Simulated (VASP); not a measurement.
Si5C3: single point with PBE

Crystal: Si5C3.

```
Si C
1.0
     3.94373    0.00000    0.00000
     0.00000    3.94373    0.00000
     0.00000    0.00000    5.53793
Si C
5 3
Direct
  0.00000 0.50000 0.28811
  0.00000 0.50000 0.71189
  0.50000 0.00000 0.28811
  0.50000 0.00000 0.71189
  0.00000 0.00000 0.00000
  0.00000 0.00000 0.50000
  0.50000 0.50000 0.00000
  0.50000 0.50000 0.50000
```

The cell was generated, and may not be a known phase.

```
Program             : VASP 6.6.1
Task                : single point
Functional          : PBE
Potentials or basis : VASP PAW PBE potentials, release 64 (Si, C)
Cutoff              : 600 eV
k mesh              : 4 × 4 × 2
Occupations         : gaussian, width 0.2 eV
Spin                : no spin polarisation
```

* Pressure: -0.2 GPa
* Band gap on the k mesh: zero (bands 16 and 17 overlap by 3.21 eV)

Forces on the atoms (eV/Å):
```
Si   0.000  0.000  0.003
Si   0.000  0.000 -0.003
Si   0.000  0.000  0.003
Si   0.000  0.000 -0.003
Si   0.000  0.000  0.000
C    0.000  0.000  0.000
C    0.000  0.000  0.000
C    0.000  0.000  0.000
```

Stress tensor (GPa, compression positive):
```
-0.06  0.00  0.00
 0.00 -0.06  0.00
 0.00  0.00 -0.61
```

Levels at points of the mesh, in eV from the Fermi level:
```tsv
k point	band 14	band 15	band 16	band 17	band 18	band 19
(0.00, 0.00, 0.00)	-1.83	-1.61	-1.61	-0.99	-0.72	0.52
(0.50, 0.00, 0.00)	-1.04	-0.65	-0.42	-0.09	0.45	0.80
(0.50, 0.50, 0.00)	0.37	0.77	2.22	2.82	2.82	3.47
(0.00, 0.00, 0.50)	-1.45	-1.12	0.03	0.83	0.83	0.92
(0.50, 0.00, 0.50)	-3.44	-2.99	-2.37	1.95	2.27	2.56
(0.50, 0.50, 0.50)	-1.75	-0.33	-0.33	0.50	0.50	3.28
```

Wall time 28 s on 1 thread of Intel Xeon 8481C, with other jobs on the host, peak memory 0.21 GiB.

Caveat: the k points lie up to 0.57 Å⁻¹ apart, too coarse for converged energies and pressures of a metal.
